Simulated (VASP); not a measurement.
A run of VASP 6.6.1:

Contents of INCAR:

```
PREC     = Accurate       # precision mode
ENCUT    = 520            # plane-wave cutoff, eV
EDIFF    = 1E-6           # SCF threshold, eV
ISMEAR   = -1             # smearing method
SIGMA    = 0.02           # smearing width, eV
LREAL    = Auto         
LASPH    = True           # aspherical terms in the spheres
NELM     = 80             # most SCF steps
ALGO     = Normal         # electronic algorithm
ISIF     = 2              # what is computed and relaxed
LWAVE    = False          # write WAVECAR
LCHARG   = False          # write CHGCAR
GGA      = PE             # functional
NBANDS   = 48             # bands
```

KPOINTS

```
regular mesh
0
Gamma
  2 2 2
```

The input POSCAR:

```
Si
1.0
    0.0000000000      5.4300000000      5.4300000000
    5.4300000000      0.0000000000      5.4300000000
    5.4300000000      5.4300000000      0.0000000000
Si
17
Direct
   -0.0081123389      0.0125874770      0.0140055249
    0.0895488029      0.1624585635      0.1293278085
    0.0313627993      0.0409576427      0.4706077348
    0.1235451197      0.1577255985      0.6478545120
   -0.0917955801      0.5509116022      0.0063812155
    0.0670810313      0.6345580110      0.1521639042
   -0.0000460405      0.5491620626      0.4951289134
    0.1072836096      0.6480202578      0.6468600368
    0.4730202578      0.0496316759      0.0372007366
    0.5746777164      0.1651565378      0.1674953959
    0.4959576427     -0.0193830571      0.5761602210
    0.6609392265      0.0912891344      0.6716390424
    0.4200644567      0.5270626151      0.0353683241
    0.5011970534      0.6910865562      0.1781583794
    0.4725138122      0.4612983425      0.5777440147
    0.6458011050      0.5837016575      0.6781767956
    0.6539042357      0.7851381215      0.3111233886
```

Potentials or basis: VASP PAW PBE potentials, release 64 (Si).

Run with:

```sh
$ cat potpaw_PBE.64/Si/POTCAR > POTCAR
$ mpirun -np 1 vasp_std > vasp.out
```

Hardware: 1 thread of AMD EPYC 7R43 64-Core Processor (Zen 3), on a shared host.

Problem. Estimate the wall time of this run.

Solution. It took 4 min on 1 thread of AMD EPYC 7R43 64-Core Processor (Zen 3) (shared host), peak memory 0.42 GiB. Counts: scf iterations 14, k points 8.
